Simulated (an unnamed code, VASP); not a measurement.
**As in VASP and in the unnamed code**

```
As
1.0
     4.64867    0.00000    0.00000
    -2.32434    4.02587    0.00000
     0.00000    0.00000    2.70977
As
3
Direct
  0.00000 0.00000 0.00000
  0.33333 0.66667 0.50000
  0.66667 0.33333 0.50000
```

Alike in both runs: task single point; functional PBE; k mesh 10 × 10 × 15; occupations fermi-dirac, width 0.1 eV; no spin polarisation.

|  | VASP | unnamed code |
| --- | --- | --- |
| version | VASP 6.6.1 | unnamed code |
| potentials or method | VASP PAW PBE potentials, release 64 (As) | plane waves (420 eV) with PAW, scalar-relativistic |
| plane-wave cutoff (eV) | 520 | 420 |
| valence electrons in the cell | 15 | 45 |

|  | VASP | unnamed code | unnamed code less VASP |
| --- | --- | --- | --- |
| pressure (GPa) | 14.1 | 13.9 | -0.26 |
| traceless stress, the component that is largest in VASP (GPa) | -0.70 | -0.73 | -0.027 |

The functional is the same, so the differences come from potentials, cutoffs and numerics. VASP's potentials hold 15 valence electrons a cell and the unnamed code's 45, so a difference there can come from the potentials and not from the codes.
